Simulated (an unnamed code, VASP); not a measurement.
Tl2As3 in VASP and in the unnamed code

```
Tl As
1.0
     3.14318    1.81471   10.12899
    -3.14318    1.81471   10.12899
     0.00000   -3.62943   10.12899
Tl As
4 6
Direct
  0.34559 0.34559 0.34559
  0.15441 0.15441 0.15441
  0.65441 0.65441 0.65441
  0.84559 0.84559 0.84559
  0.47594 0.02406 0.25000
  0.25000 0.47594 0.02406
  0.02406 0.25000 0.47594
  0.52406 0.97594 0.75000
  0.75000 0.52406 0.97594
  0.97594 0.75000 0.52406
```

Alike in both runs: functional PBE; k mesh 6 × 6 × 6; occupations gaussian, width 0.1 eV; no spin polarisation.

The unnamed code relaxed the structure, and its values are those at the end. VASP's run is a single point on that final structure, the one shown.

```csv
,VASP,unnamed code
version,VASP 6.6.1,unnamed code
potentials or method,"VASP PAW PBE potentials, release 64 (Tl_d, As)","scalar-relativistic, plane waves, PAW"
plane-wave cutoff (eV),520,420
valence electrons in the cell,82,142
```

VASP gave:

- gap on the k mesh at the Fermi level (eV): none
- pressure (GPa): 0.1
- rms of the force components (eV/Å): 0.034

Q: What did the unnamed code give for the same quantities?

A: gap on the k mesh at the Fermi level (eV): none; pressure (GPa): 0.0; rms of the force components (eV/Å): 0.002.

A gap of «none» marks a metal or a gap that the smearing closes. The functional is the same, so the differences come from potentials, cutoffs and numerics. VASP's potentials hold 82 valence electrons a cell and the unnamed code's 142, so a difference there can come from the potentials and not from the codes.

Neither program's run includes spin-orbit coupling.

Time and hardware:

|  | VASP | unnamed code |
| --- | --- | --- |
| wall time | not given | 5.5 min |
| run on | 1 core | 1 thread |
| processor | Intel Xeon 6975P-C (Granite Rapids) | Arm Neoverse V1 |
| launch command | `mpirun -np 1 vasp_std > vasp.out` | `dft run input.yaml --threads 1 --pin off --max-ram 2560MiB --backend cpu --events-out ev --progress --plain --runs-dir out` |

Each run was timed once on a shared host, so it is rough. The unnamed code's time covers its whole relaxation, of 6 steps. The unnamed code was a development build.
